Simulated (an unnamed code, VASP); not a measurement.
**Mg24O23: VASP beside the unnamed code**

```xyz
47
Lattice="-4.9617 2.8646 -4.9829 4.9617 -2.8646 -4.9829 -4.9617 -8.5939 4.9829" Properties=species:S:1:pos:R:3 pbc="T T T"
Mg   -4.9614   -6.6845   -4.9878
Mg   -4.9621   -6.6840    0.0230
Mg   -1.6527   -6.6848    0.0126
Mg   -1.6554   -6.6807   -4.9703
Mg   -3.3063   -3.8182    0.0081
Mg   -3.3057   -3.8210   -4.9647
Mg    0.0008   -3.8197   -4.9685
Mg   -4.9610   -0.9547   -4.9684
Mg   -1.6541   -0.9566   -4.9747
Mg    3.3099   -3.8201   -4.9639
Mg   -3.3111    1.9100   -4.9694
Mg    1.6548   -0.9544   -4.9702
Mg   -3.3247   -7.6282   -2.4873
Mg   -3.2986   -7.6438    2.5014
Mg   -4.9614   -4.7954   -2.4850
Mg    0.0036   -7.6392   -2.4819
Mg   -6.6129   -1.9054   -2.4796
Mg   -1.6584   -4.7777   -2.4760
Mg    1.6494   -4.7754   -2.4764
Mg   -3.3091   -1.9058   -2.4769
Mg   -0.0021   -1.9133   -2.4787
Mg    0.0008   -1.9035   -7.4587
Mg   -1.6522    0.9521   -2.4806
Mg   -1.6361    0.9653   -7.4683
O    -4.9559   -6.6876    2.0158
O    -6.6094   -3.8179   -2.9760
O    -1.6533   -6.6888   -2.9756
O     1.6544   -6.6834   -2.9804
O    -3.3117   -3.8180   -2.9708
O    -0.0048   -3.8226   -2.9755
O    -4.9606   -0.9481   -2.9757
O    -1.6539   -0.9549   -2.9798
O    -1.6576   -0.9520   -7.9526
O     1.6586   -0.9519   -7.9573
O     1.6560   -0.9604   -2.9754
O    -3.3102   -7.6366   -0.4885
O    -8.2700   -4.7736   -0.4853
O    -4.9627   -4.7764   -0.4873
O     0.0022   -7.6402   -0.4853
O    -1.6530   -4.7726   -5.4688
O    -1.6520   -4.7754   -0.4831
O    -3.3087   -1.9122   -5.4661
O    -3.3052   -1.9071   -0.4837
O    -0.0006   -1.9100   -0.4849
O     0.0021   -1.9097   -5.4657
O     3.3094   -1.9106   -5.4672
O    -1.6521    0.9577   -5.4701
```

Alike in both runs: functional PBE; k mesh 2 × 2 × 2; occupations gaussian, width 0.05 eV; collinear spin.

The unnamed code relaxed the structure, and its values are those at the end. VASP's run is a single point on that final structure, the one shown.

|  | VASP | unnamed code |
| --- | --- | --- |
| version | VASP 6.6.1 | unnamed code |
| potentials or method | VASP PAW PBE potentials, release 64 (Mg, O) | scalar-relativistic, plane waves, PAW |
| plane-wave cutoff (eV) | 520 | 420 |
| valence electrons in the cell | 186 | 378 |

```tsv
	VASP	unnamed code	unnamed code less VASP
rms of the force components (eV/Å)	0.005	0.005	-0.0004
net moment per atom (μB)	0.00	0.00	0.000
```

The functional is the same, so the differences come from potentials, cutoffs and numerics. VASP's potentials hold 186 valence electrons a cell and the unnamed code's 378, so a difference there can come from the potentials and not from the codes. The unnamed code's warnings: seeded moment not kept.

The k mesh is coarse, so the values compare programs but aren't converged.

Run times:

|  | VASP | unnamed code |
| --- | --- | --- |
| wall time | not given | 124 s |
| run on | 1 MPI rank | 4 threads |
| processor | AMD EPYC 7R13 (Zen 3) | Arm Neoverse V2 |
| GPUs | 1 NVIDIA H100 GPU | none |
| launch command | `mpirun -np 1 vasp_std > vasp.out` | `dft run input.yaml --threads 4 --pin off --max-ram 10240MiB --backend cpu --events-out ev --progress --plain --runs-dir out` |

Each run was timed once on a shared host, so it is rough. The unnamed code's time covers its whole relaxation, of 4 steps. The unnamed code was a development build.
